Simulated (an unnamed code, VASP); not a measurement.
PdBr: VASP beside the unnamed code

Contents of INCAR:

```
ALGO = Normal
EDIFF = 1E-7
EDIFFG = -0.005
ENCUT = 600
GGA = PE
IBRION = 2
ISIF = 3
ISMEAR = -1
LASPH = T
LCHARG = F
LREAL = F
LWAVE = F
NELM = 100
NSW = 60
PREC = Accurate
SIGMA = 0.1
```

KPOINTS

```
k-points
0
Gamma
  13 13 13
```

Contents of POSCAR:

```
PdBr
1.0
    0.0000000000      2.4738759196      2.4738759196
    2.4738759196      0.0000000000      2.4738759196
    2.4738759196      2.4738759196      0.0000000000
Pd Br
1 1
Direct
    0.0000000000      0.0000000000      0.0000000000
    0.5000000000      0.5000000000      0.5000000000
```

Input for the unnamed code:

```yaml
crystal:
  lattice:
    - [0.0, 2.4738759196, 2.4738759196]
    - [2.4738759196, 0.0, 2.4738759196]
    - [2.4738759196, 2.4738759196, 0.0]
  atoms:
    - { symbol: Pd, position: [0.0, 0.0, 0.0] }
    - { symbol: Br, position: [0.5, 0.5, 0.5] }
kpoints:
  mp_grid: { grid: [13, 13, 13] }
scf:
  occupations: { method: fermi_dirac, width: 0.1 }
hamiltonian:
  xc: pbe
  pseudopotentials: { kind: paw }
output:
  forces: true
  stress: true
  write_density: true
  write_potential: true
  elf: true
  volumetric_format: npy
relax:
  f_tol: 0.005
  max_steps: 40
  cell: {}
```

Alike in both runs: task relaxation of cell and atoms; functional PBE; k mesh 13 × 13 × 13; occupations fermi-dirac, width 0.1 eV; no spin polarisation.

|  | VASP | unnamed code |
| --- | --- | --- |
| version | VASP 6.6.1 | unnamed code |
| potentials or method | VASP PAW PBE potentials, release 64 (Pd, Br) | PAW with the unnamed code's default frozen-core files, scalar-relativistic |
| plane-wave cutoff (eV) | 600 | 420 |
| valence electrons in the cell | 17 | 25 |

VASP gave:

| Quantity | Value |
| --- | --- |
| relaxed volume (Å³/atom) | 20.71 |
| relaxed cell length with the largest relative difference (Å) | 3.884 |

What did the unnamed code give for the same quantities?

Relaxed volume (Å³/atom): 20.72; relaxed cell length with the largest relative difference (Å): 3.884.

VASP's potentials hold 17 valence electrons a cell and the unnamed code's 25, so a difference there can come from the potentials and not from the codes.

Noted on VASP's run: the volume moved by over 15 %.

Run times:

|  | VASP | unnamed code |
| --- | --- | --- |
| wall time | not given | 24 s |
| run on | 1 core | 1 thread |
| processor | Intel Xeon 6975P-C | Arm Neoverse V1 |
| launch command | `mpirun -np 1 vasp_std > vasp.out` | `dft run input.yaml --threads 1 --pin off --max-ram 2048MiB --backend cpu --events-out ev --progress --plain --runs-dir out` |

Each run was timed once on a shared host, so it is rough. The unnamed code's time covers its whole relaxation, of 9 steps. The unnamed code was a development build. These times show the scale of the cost.
